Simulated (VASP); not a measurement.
Set up this calculation in VASP 6.6.1, as the native input.

- Task: single point
- Functional: PBE
- Potentials or basis: VASP PAW PBE potentials, release 64 (Pt)
- Cutoff: 500 eV
- k mesh: 17 × 17 × 17
- Occupations: methfessel-paxton, width 0.1 eV
- Spin: no spin polarisation
- Dipole correction: no
- Further INCAR settings: ALGO = Normal; EDIFF = 1e-06; NBANDS = 11

The structure of Pt lies in POSCAR:

```
Pt
1.0
    0.0000000000      1.9847733481      1.9847733481
    1.9847733481      0.0000000000      1.9847733481
    1.9847733481      1.9847733481      0.0000000000
Pt
1
Direct
    0.0000000000      0.0000000000      0.0000000000
```

These files were run (other wordings do the same):

INCAR

```
SYSTEM = Pt
  PREC = Accurate
  ENCUT = 500
  EDIFF = 1E-6
  ISMEAR = 1
  SIGMA = 0.1
  LREAL = .False.
  LASPH = .True.
  NELM = 120
  ALGO = Normal
  ISIF = 2
  LWAVE = .False.
  LCHARG = .True.
  GGA = PE
  LELF = .True.
  LVHAR = .True.
  NBANDS = 11
  GGA_COMPAT = .False.
```

KPOINTS

```
regular mesh
0
Gamma
  17 17 17
  0 0 0
```

Potentials or basis: VASP PAW PBE potentials, release 64 (Pt).

Launch:

```console
$ cat potpaw_PBE.64/Pt/POTCAR > POTCAR
$ mpirun -np 1 vasp_std > vasp.out
```

Results of the run:

```yaml
Pressure: -0.5 GPa
Band_gap_on_the_k_mesh: zero (bands 5 and 6 overlap by 2.05 eV)
```

Caveat: spin-orbit coupling is left out, which moves the levels of the heavy elements.

It took 20 s on 1 thread of Intel Xeon 8481C (shared host), peak memory 0.14 GiB.
